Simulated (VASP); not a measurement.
# SiC: single point with r2SCAN

SiC:

```
Si C
1.0
     3.05440    0.00000    0.00000
    -1.52720    2.64518    0.00000
     0.00000    0.00000    5.01089
Si C
2 2
Direct
  0.33333 0.66667 0.00455
  0.66667 0.33333 0.50455
  0.33333 0.66667 0.38045
  0.66667 0.33333 0.88045
```

| Quantity | Value |
| --- | --- |
| Program | VASP 6.6.1 |
| Task | single point |
| Functional | r2SCAN |
| Potentials or basis | VASP PAW PBE potentials, release 64 (Si, C) |
| Cutoff | 660 eV |
| k mesh | 6 × 6 × 4 |
| Occupations | gaussian, width 0.01 eV |
| Spin | no spin polarisation |

The pressure is 4.6 GPa. The band gap on the k mesh is 2.63 eV (least direct gap 4.53 eV).

Levels at points of the mesh, in eV from the valence-band top:
```tsv
k point	band 6	band 7	band 8	band 9	band 10	band 11
(0.00, 0.00, 0.00)	-0.11	0.00	0.00	5.56	7.02	7.32
(0.50, 0.00, 0.00)	-3.52	-3.42	-1.26	3.27	4.70	7.64
(0.00, 0.00, 0.50)	-0.76	-0.76	-0.76	6.69	6.69	8.01
(0.50, 0.00, 0.50)	-2.59	-2.46	-2.46	3.78	3.78	5.90
```

It took 78 s on 1 thread of Intel Xeon 8481C (shared host), peak memory 0.18 GiB.

Caveat: the cell stands under pressure; the PAW data sets were made with another functional, which shifts forces and pressure a little. r2SCAN opens gaps a little over a GGA but as a rule still falls short of measured ones.
